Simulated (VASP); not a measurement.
# CF4: single point with PBE+D3(BJ)

System: CF4.

```xyz
30
Lattice="8.4371 0.0000 0.0000 0.0000 8.4371 0.0000 0.0000 0.0000 8.4371" Properties=species:S:1:pos:R:3 pbc="T T T"
C     2.0142    4.5227    0.3133
C     7.9611    0.3605    7.3738
C     6.1201    5.1261    1.3607
C     4.3995    0.6091    5.0496
C     0.5208    4.4454    4.6418
C     3.3583    0.7841    0.5895
F     2.0658    5.8455    0.2890
F     2.5340    4.0513    1.4641
F     0.7611    4.2023    0.2489
F     2.7750    4.0634   -0.7006
F     8.6466    1.5001    7.1711
F     6.6733    0.7344    7.6480
F     8.0662   -0.4831    6.4217
F     8.4890   -0.1851    8.4576
F     4.9158    5.6178    1.7940
F     7.1074    5.7311    2.0778
F     6.1242    3.7664    1.4888
F     6.2087    5.2633    0.0232
F     4.5066    1.5577    5.9473
F     3.2863   -0.1373    5.2797
F     4.3722    1.0847    3.7845
F     5.4296   -0.2227    5.1208
F     1.7481    3.9884    4.8535
F    -0.3314    4.2051    5.6621
F     0.6706    5.8227    4.4997
F     0.0520    3.8486    3.5603
F     4.2530    1.7894    0.7456
F     2.6884    0.6728    1.7133
F     2.5954    1.0886   -0.4633
F     4.0106   -0.3650    0.2900
```

```yaml
Program: VASP 6.6.1
Task: single point
Functional: PBE
Dispersion: D3(BJ)
Potentials_or_basis: VASP PAW PBE potentials, release 64 (C, F)
Cutoff: 520 eV
k_mesh: 1 × 1 × 1
Occupations: fermi-dirac, width 0.02 eV
Spin: no spin polarisation
```

The pressure is 0.9 GPa. The largest force is 3.216 eV/Å and the dispersion energy per atom is -0.027 eV.

Forces in eV/Å, atoms in the order of the input:
```
C    1.708  0.404  0.398
C   -0.401  2.179  2.331
C   -1.030 -0.960 -0.122
C   -0.575 -1.368 -0.959
C    0.275  1.377  0.352
C    1.449  0.371 -0.848
F    0.428  1.335  0.152
F    0.053 -0.065  0.267
F   -1.863 -1.289 -0.594
F   -0.425 -0.337 -0.224
F    0.006  0.402 -0.969
F    0.258 -0.546 -0.431
F   -0.238 -1.233 -2.446
F    0.202 -0.816  1.503
F    0.997 -0.229 -0.229
F   -0.697 -0.571 -1.024
F    0.295  0.583  1.161
F    0.456  1.316  0.185
F   -0.020  0.954  0.346
F   -0.173  0.479 -0.081
F   -0.258  0.480  0.368
F    1.071 -0.517  0.263
F    0.486 -0.564  0.687
F    0.474  0.105 -0.050
F   -0.708 -1.135 -0.196
F   -0.463  0.140 -0.749
F    0.218 -0.187 -0.020
F   -0.919 -0.396  0.458
F   -0.552  0.012  0.111
F   -0.053  0.078  0.361
```

Stress tensor (GPa, compression positive):
```
 0.98 -0.12  0.74
-0.12  0.47 -0.59
 0.74 -0.59  1.29
```

Levels at points of the mesh, in eV from the Fermi level:
| k point | band 94 | band 95 | band 96 | band 97 | band 98 | band 99 |
| --- | --- | --- | --- | --- | --- | --- |
| (0.00, 0.00, 0.00) | -0.58 | -0.58 | -0.51 | 8.02 | 9.96 | 10.10 |

Run time: 2.3 min on 1 thread of Intel(R) Xeon(R) Platinum 8259CL CPU @ 2.50GHz (Skylake/Cascade Lake), with other jobs on the host, peak memory 0.53 GiB.

Caveat: the k points lie up to 0.74 Å⁻¹ apart.
